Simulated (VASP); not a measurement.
Ta5As4: single point with r2SCAN

Crystal: Ta5As4.

```
CELL_PARAMETERS angstrom
-4.91635 4.91635 1.72408
4.91635 -4.91635 1.72408
4.91635 4.91635 -1.72408
ATOMIC_POSITIONS crystal
Ta 0.00000 0.00000 0.00000
Ta 0.63148 0.30546 0.93694
Ta 0.69454 0.63148 0.32602
Ta 0.36852 0.69454 0.06306
Ta 0.30546 0.36852 0.67398
As 0.71735 0.05251 0.76985
As 0.94749 0.71735 0.66484
As 0.28265 0.94749 0.23015
As 0.05251 0.28265 0.33516
```

* Program: VASP 6.6.1
* Task: single point
* Functional: r2SCAN
* Potentials or basis: VASP PAW PBE potentials, release 64 (Ta_pv, As)
* Cutoff: 520 eV
* k mesh: 12 × 12 × 12
* Occupations: gaussian, width 0.1 eV
* Spin: no spin polarisation
* Dipole correction: no
* Further INCAR settings: ALGO = Normal; EDIFF = 1e-06; NBANDS = 48

```json
{"Pressure": "0.5 GPa", "Largest force": "0.048 eV/Å", "Band gap on the k mesh": "zero (an odd number of electrons rules out a gap without spin polarisation)"}
```

Forces in eV/Å, atoms in the order of the input:
```
Ta   0.000  0.000  0.000
Ta  -0.016 -0.002  0.000
Ta  -0.002  0.016  0.000
Ta   0.016  0.002  0.000
Ta   0.002 -0.016  0.000
As  -0.007 -0.047  0.000
As  -0.047  0.007  0.000
As   0.007  0.047  0.000
As   0.047 -0.007  0.000
```

Levels at points of the mesh, in eV from the Fermi level:
| k point | band 36 | band 37 | band 38 | band 39 | band 40 | band 41 |
| --- | --- | --- | --- | --- | --- | --- |
| (0.00, 0.00, 0.00) | -0.61 | -0.58 | -0.58 | 0.59 | 1.45 | 1.46 |
| (0.50, 0.00, 0.00) | -1.22 | -0.77 | -0.74 | 1.43 | 1.46 | 2.35 |
| (0.50, 0.50, 0.00) | -0.26 | -0.04 | 0.15 | 0.62 | 1.17 | 1.20 |
| (0.50, 0.50, 0.50) | -0.23 | -0.22 | 0.34 | 0.34 | 1.11 | 1.37 |

It took 83 min on 4 MPI ranks on Intel(R) Xeon(R) Platinum 8259CL CPU @ 2.50GHz (Skylake/Cascade Lake), on a shared host, peak memory 1.5 GiB a rank.

Caveat: the PAW data sets were made with another functional, which shifts forces and pressure a little; spin-orbit coupling is left out, which moves the levels of the heavy elements; an odd number of electrons without spin polarisation forces a metal; a magnetic or distorted state may lie lower.
